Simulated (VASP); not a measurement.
# NbC7 (Cmmm) in VASP: single point with PBE

Aim: the single point of NbC7 with PBE.

Everything below comes from runs of VASP 6.6.1. Logs are shortened: lines on timing, memory, paths and dates and some standing lists are left out, and cuts for length are marked.

## 1. The cell of the first run

It takes space group Cmmm (No. 65, orthorhombic). The conventional cell has a = 4.671 Å, b = 5.799 Å, c = 6.511 Å, α = 90.00°, β = 90.00°, γ = 90.00°. Nb (site symmetry mmm) has 8 C at 2.19 to 2.42 Å within 2.9 Å. Within 1.8 Å of C (site symmetry 2mm) lie 3 C at 1.31 to 1.47 Å. C (site symmetry mm2) has 2 C at 1.47 Å within 2.0 Å. C (site symmetry m2m) has 1 C at 1.30 Å within 1.7 Å. Within 1.8 Å of C (site symmetry mmm) lie 2 C at 1.31 Å.

The cell was generated, and may not be a known phase.

## 2. Single point, PBE

INCAR reads:

```
ALGO     = Normal         # electronic algorithm
EDIFF    = 1E-6           # SCF threshold, eV
ENCUT    = 600            # plane-wave cutoff, eV
GGA      = PE             # functional
GGA_COMPAT= False        
ISIF     = 2              # what is computed and relaxed
ISMEAR   = 0              # smearing method
LASPH    = True           # aspherical terms in the spheres
LCHARG   = False          # write CHGCAR
LREAL    = False          # projectors in reciprocal space
LWAVE    = False          # write WAVECAR
NBANDS   = 30             # bands
NELM     = 120            # most SCF steps
PREC     = Accurate       # precision mode
SIGMA    = 0.2            # smearing width, eV
```

KPOINTS reads:

```
k-points
0
Gamma
  4 4 3
```

POSCAR reads:

```
NbC7
1.0
    2.3355719710     -2.8995523636      0.0000000000
    2.3355719710      2.8995523636      0.0000000000
    0.0000000000      0.0000000000      6.5109213937
Nb C
1 7
Direct
    0.0000000000      0.0000000000      0.0000000000
    0.2191663803      0.2191663803      0.5000000000
    0.7808336197      0.7808336197      0.5000000000
    0.0000000000      0.0000000000      0.3370993779
    0.0000000000      0.0000000000      0.6629006221
    0.3882159099      0.6117840901      0.0000000000
    0.6117840901      0.3882159099      0.0000000000
    0.5000000000      0.5000000000      0.5000000000
```

Potentials or basis: VASP PAW PBE potentials, release 64 (Nb_sv, C).

Command:

```console
cat potpaw_PBE.64/Nb_sv/POTCAR potpaw_PBE.64/C/POTCAR > POTCAR
mpirun -np 1 vasp_std > vasp.out
```

OUTCAR:

```text
EDIFF = 1E-6
   ENCUT = 600
   GGA = PE
   ISIF = 2
   ISMEAR = 0
   LASPH = True
   LREAL = False
   NELM = 120
   PREC = Accurate

 ion  position               nearest neighbor table
   1  0.000  0.000  0.000-   4 2.19   5 2.19   6 2.25   7 2.25   7 2.42   6 2.42   7 2.42   6 2.42

   2  0.219  0.219  0.500-   8 1.31   5 1.47   4 1.47   3 2.05
   3  0.781  0.781  0.500-   8 1.31   5 1.47   4 1.47   2 2.05
   4  0.000  0.000  0.337-   2 1.47   3 1.47   1 2.19
   5  0.000  0.000  0.663-   2 1.47   3 1.47   1 2.19
   6  0.388  0.612  0.000-   7 1.30   1 2.25   1 2.42   1 2.42
   7  0.612  0.388  0.000-   6 1.30   1 2.25   1 2.42   1 2.42
   8  0.500  0.500  0.500-   2 1.31   3 1.31

  LATTYP: Found a base centered orthorhombic cell.
 ALAT       =     4.6711439420
 B/A-ratio  =     1.2414742083
 C/A-ratio  =     1.3938601496

  Lattice vectors:

 A1 = (   2.3355719710,  -2.8995523636,   0.0000000000)
 A2 = (   2.3355719710,   2.8995523636,   0.0000000000)
 A3 = (   0.0000000000,   0.0000000000,   6.5109213937)

Analysis of symmetry for initial positions (statically):
=====================================================================
 Subroutine PRICEL returns:
 Original cell was already a primitive cell.

 Routine SETGRP: Setting up the symmetry group for a
 base centered orthorhombic supercell.

 Subroutine GETGRP returns: Found  8 space group operations
 (whereof  8 operations were pure point group operations)
 out of a pool of  8 trial point group operations.

The static configuration has the point symmetry D_2h.

Analysis of symmetry for dynamics (positions and initial velocities):
=====================================================================
 Subroutine PRICEL returns:
 Original cell was already a primitive cell.

 Routine SETGRP: Setting up the symmetry group for a
 base centered orthorhombic supercell.

 Subroutine GETGRP returns: Found  8 space group operations
 (whereof  8 operations were pure point group operations)
 out of a pool of  8 trial point group operations.

The dynamic configuration has the point symmetry D_2h.

 Subroutine INISYM returns: Found  8 space group operations
 (whereof  8 operations are pure point group operations),
 and found     1 'primitive' translations

----------------------------------------------------------------------------------------

                                     Primitive cell

  volume of cell :      88.1854

  direct lattice vectors                    reciprocal lattice vectors
     2.335571971 -2.899552364  0.000000000     0.214080322 -0.172440411  0.000000000
     2.335571971  2.899552364  0.000000000     0.214080322  0.172440411  0.000000000
     0.000000000  0.000000000  6.510921394     0.000000000  0.000000000  0.153588093

  length of vectors
     3.723211026  3.723211026  6.510921394     0.274892851  0.274892851  0.153588093

  position of ions in fractional coordinates (direct lattice)
     0.000000000  0.000000000  0.000000000
     0.219166380  0.219166380  0.500000000
     0.780833620  0.780833620  0.500000000
     0.000000000  0.000000000  0.337099378
     0.000000000  0.000000000  0.662900622
     0.388215910  0.611784090  0.000000000
     0.611784090  0.388215910  0.000000000
     0.500000000  0.500000000  0.500000000

  ion indices of the primitive-cell ions
   primitive index   ion index
                 1           1
                 2           2
                 3           3
                 4           4
                 5           5
                 6           6
                 7           7
                 8           8

----------------------------------------------------------------------------------------

 KPOINTS: k-points

Automatic generation of k-mesh.
 Grid dimensions read from file:
 generate k-points for:    4    4    3

 Generating k-lattice:

  Cartesian coordinates                     Fractional coordinates (reciprocal lattice)
     0.053520081 -0.043110103  0.000000000     0.250000000 -0.000000000  0.000000000
     0.053520081  0.043110103  0.000000000    -0.000000000  0.250000000  0.000000000
     0.000000000  0.000000000  0.051196031     0.000000000  0.000000000  0.333333333

  Length of vectors
     0.068723213  0.068723213  0.051196031

  Shift w.r.t. Gamma in fractional coordinates (k-lattice)
     0.000000000  0.000000000  0.000000000

 Subroutine IBZKPT returns following result:
 ===========================================

 Found     14 irreducible k-points:

 Following reciprocal coordinates:
            Coordinates               Weight
  0.000000  0.000000  0.000000      1.000000
  0.250000  0.000000  0.000000      4.000000
  0.500000  0.000000  0.000000      2.000000
  0.250000  0.250000  0.000000      2.000000
  0.500000  0.250000  0.000000      4.000000
 -0.250000  0.250000  0.000000      2.000000
  0.500000  0.500000  0.000000      1.000000
  0.000000  0.000000  0.333333      2.000000
  0.250000  0.000000  0.333333      8.000000
  0.500000  0.000000  0.333333      4.000000
  0.250000  0.250000  0.333333      4.000000
  0.500000  0.250000  0.333333      8.000000
 -0.250000  0.250000  0.333333      4.000000
  0.500000  0.500000  0.333333      2.000000
   k-points           NKPTS =     14   k-points in BZ     NKDIM =     14   number of bands    NBANDS=     30
   number of dos      NEDOS =    301   number of ions     NIONS =      8
   total plane-waves  NPLWV =  48600
   dimension x,y,z NGX =    30 NGY =   30 NGZ =   54
   dimension x,y,z NGXF=    60 NGYF=   60 NGZF=  108
   ions per type =               1   7
   NGX,Y,Z   is equivalent  to a cutoff of  13.40, 13.40, 13.79 a.u.
   NGXF,Y,Z  is equivalent  to a cutoff of  26.79, 26.79, 27.58 a.u.
 SYSTEM =  unknown system
   PREC   = accura    normal or accurate (medium, high low for compatibility)
   ISTART =      0    job   : 0-new  1-cont  2-samecut
   ICHARG =      2    charge: 1-file 2-atom 10-const
   ISPIN  =      1    spin polarized calculation?
   LNONCOLLINEAR =      F non collinear calculations
   LSORBIT =      F    spin-orbit coupling
   LASPH  =      T    aspherical Exc in radial PAW
   ENCUT  =  600.0 eV  44.10 Ry    6.64 a.u.   7.44  7.44 13.00*2*pi/ulx,y,z
   NELM   =    120;   NELMIN=  2; NELMDL= -5     # of ELM steps
   EDIFF  = 0.1E-05   stopping-criterion for ELM
   LREAL  =      F    real-space projection
   EDIFFG = 0.1E-04   stopping-criterion for IOM
   NSW    =      0    number of steps for IOM
   IBRION =     -1    ionic relax: 0-MD 1-quasi-New 2-CG
   NFREE  =      0    steps in history (QN), initial steepest desc. (CG)
   ISIF   =      2    stress and relaxation
   ISYM   =      2    0-nonsym 1-usesym 2-fastsym
   POTIM  = 0.5000    time-step for ionic-motion
   TEBEG  =    0.0;   TEEND  =   0.0 temperature during run
   PSTRESS=    0.0 pullay stress
   NELECT =      41.0000    total number of electrons
   NUPDOWN=      -1.0000    fix difference up-down
   EMIN   =  10.00;   EMAX   =-10.00  energy-range for DOS
   EFERMI =   0.00;   METHOD = LEGACY
   ISMEAR =     0;   SIGMA  =   0.20  broadening in eV -4-tet -1-fermi 0-gaus
   EFERMI_NEDOS =   21; number of points for ismear=-14 and -15
   IALGO  =     38    algorithm
   IMIX   =      4    mixing-type and parameters
     AMIX     =   0.40;   BMIX     =  1.00
     AMIX_MAG =   1.60;   BMIX_MAG =  1.00
  volume/ion in A,a.u.               =      11.02        74.39
  Fermi-wavevector in a.u.,A,eV,Ry     =   1.268247  2.396640 21.884302  1.608451
  Thomas-Fermi vector in A             =   2.401352
   LORBIT       =      0    0 simple, 1 ext, 2 COOP (PROOUT), +10 PAW based schemes
   GGA     = PE    functional components
   LHFCALC =     F    Hartree Fock is set to
   AEXX    =    0.0000 exact exchange contribution
   IVDW    =     0    specifies the selected vdW correction
   LEPSILON=     F    determine dielectric tensor
   LRPA    =     F    only Hartree local field effects (RPA)
 non-spin polarized calculation
 Gauss-broadening in eV      SIGMA  =   0.20
  energy-cutoff  :      600.00
  volume of cell :       88.19
 maximum number of plane-waves:      2960
 NGX is ok and might be reduce to    30

 number of electron      40.9999998 magnetization

 Free energy of the ion-electron system (eV)
  ---------------------------------------------------
  ext. energy  EPLUGINS =         0.00000000
  ---------------------------------------------------
  free energy    TOTEN  =       -66.15295906 eV

  energy without entropy =      -66.09267187  energy(sigma->0) =      -66.12281546

 E-fermi :   4.8859     XC(G=0): -10.5465

 val. band max:        4.8396275233   @ k =   0.5000   0.5000   0.3333
 cond. band min:       5.0065281944   @ k =  -0.2500   0.2500   0.3333
 fundamental gap:      0.1669006711
 Fermi energy:         4.8859337069

 k-point     1 :       0.0000    0.0000    0.0000
  band No.  band energies     occupation
      1     -50.7442      2.00000
      2     -26.9635      2.00000
      3     -26.7006      2.00000
      4     -26.5567      2.00000
      5     -13.6750      2.00000
      6     -10.0125      2.00000
[... 22 lines left out ...]
     29      12.5015      0.00000
     30      13.1040      0.00000

 k-point     2 :       0.2500    0.0000    0.0000
  band No.  band energies     occupation
      1     -50.7421      2.00000
      2     -26.9863      2.00000
      3     -26.6970      2.00000
      4     -26.5807      2.00000
      5     -13.3926      2.00000
      6      -9.9665      2.00000
[... 22 lines left out ...]
     29      11.3227      0.00000
     30      11.8427      0.00000

 k-point     3 :       0.5000    0.0000    0.0000
  band No.  band energies     occupation
      1     -50.7400      2.00000
      2     -27.0120      2.00000
      3     -26.6934      2.00000
      4     -26.6013      2.00000
      5     -12.9924      2.00000
      6     -10.7890      2.00000
[... 22 lines left out ...]
     29      10.9113      0.00000
     30      11.1651      0.00000

 k-point     4 :       0.2500    0.2500    0.0000
  band No.  band energies     occupation
      1     -50.7400      2.00000
      2     -27.0061      2.00000
      3     -26.6934      2.00000
      4     -26.6073      2.00000
      5     -13.0282      2.00000
      6     -10.7052      2.00000
[... 22 lines left out ...]
     29      10.7757      0.00000
     30      11.4707      0.00000

 k-point     5 :       0.5000    0.2500    0.0000
  band No.  band energies     occupation
      1     -50.7381      2.00000
      2     -27.0138      2.00000
      3     -26.6905      2.00000
      4     -26.6312      2.00000
      5     -13.0191      2.00000
      6     -10.2295      2.00000
[... 22 lines left out ...]
     29      10.4162      0.00000
     30      11.6227      0.00000
[... 196 lines left out ...]
     29      11.5626      0.00000
     30      11.7349      0.00000

 k-point    12 :       0.5000    0.2500    0.3333
  band No.  band energies     occupation
      1     -50.7381      2.00000
      2     -27.0138      2.00000
      3     -26.6906      2.00000
      4     -26.6312      2.00000
      5     -13.0017      2.00000
      6     -10.2104      2.00000
[... 22 lines left out ...]
     29      10.8495      0.00000
     30      12.4929      0.00000

 k-point    13 :      -0.2500    0.2500    0.3333
  band No.  band energies     occupation
      1     -50.7401      2.00000
      2     -26.9910      2.00000
      3     -26.6942      2.00000
      4     -26.6081      2.00000
      5     -13.3526      2.00000
      6      -9.7852      2.00000
[... 22 lines left out ...]
     29      11.5711      0.00000
     30      13.2284      0.00000

 k-point    14 :       0.5000    0.5000    0.3333
  band No.  band energies     occupation
      1     -50.7361      2.00000
      2     -27.0184      2.00000
      3     -26.6877      2.00000
      4     -26.6580      2.00000
      5     -13.0173      2.00000
      6      -9.6594      2.00000
[... 22 lines left out ...]
     29      11.5085      0.00000
     30      13.1849      0.00000

------------------------ aborting loop because EDIFF is reached ----------------------------------------

  FORCE on cell =-STRESS in cart. coord.  units (eV):
  Direction    XX          YY          ZZ          XY          YZ          ZX
  --------------------------------------------------------------------------------------
  -------------------------------------------------------------------------------------
  Total        0.0093927      0.0216679     -0.2749994      0.0000000      0.0000000      0.0000000
  in kB        0.1706500      0.3936684     -4.9962666      0.0000000      0.0000000      0.0000000
  external PRESSURE =      -1.4773160 kB  Pullay stress =       0.0000000 kB

 VOLUME and BASIS-vectors are now :
 -----------------------------------------------------------------------------
  energy-cutoff  :      600.00
  volume of cell :       88.19
      direct lattice vectors                 reciprocal lattice vectors
     2.335571971 -2.899552364  0.000000000     0.214080322 -0.172440411  0.000000000
     2.335571971  2.899552364  0.000000000     0.214080322  0.172440411  0.000000000
     0.000000000  0.000000000  6.510921394     0.000000000  0.000000000  0.153588093

 POSITION                                       TOTAL-FORCE (eV/Angst)
 -----------------------------------------------------------------------------------
      0.00000      0.00000      0.00000         0.000000     -0.000000      0.000000
      1.02376      0.00000      3.25546         0.066964     -0.000000      0.000000
      3.64739      0.00000      3.25546        -0.066964     -0.000000      0.000000
      0.00000      0.00000      2.19483        -0.000000     -0.000000     -0.012981
      0.00000      0.00000      4.31609        -0.000000     -0.000000      0.012981
      2.33557      0.64825      0.00000         0.000000      0.163041      0.000000
      2.33557     -0.64825      0.00000         0.000000     -0.163041      0.000000
      2.33557      0.00000      3.25546        -0.000000     -0.000000      0.000000
 -----------------------------------------------------------------------------------
    total drift:                                0.000000      0.000000     -0.000000

  FREE ENERGIE OF THE ION-ELECTRON SYSTEM (eV)
  ---------------------------------------------------
  free  energy   TOTEN  =       -66.1529590558 eV

  energy  without entropy=      -66.0926718730  energy(sigma->0) =      -66.12281546
```

Wall time 83 s (1 thread of Intel Xeon (Emerald Rapids), shared host); peak memory 0.22 GiB.

What came out:

* Free energy: -66.1530 eV
* Pressure: -0.1 GPa
* Largest force: 0.163 eV/Å
* Band gap on the k mesh: zero (an odd number of electrons rules out a gap without spin polarisation)

Forces in eV/Å, atoms in the order of the input:
```
Nb   0.000  0.000  0.000
C    0.067  0.000  0.000
C   -0.067  0.000  0.000
C    0.000  0.000 -0.013
C    0.000  0.000  0.013
C    0.000  0.163  0.000
C    0.000 -0.163  0.000
C    0.000  0.000  0.000
```

Caveat: the k points lie up to 0.43 Å⁻¹ apart, too coarse for converged energies and pressures of a metal; an odd number of electrons without spin polarisation forces a metal; a magnetic or distorted state may lie lower.

The gap in the log of VASP goes by the Fermi energy; the results here count the filled bands.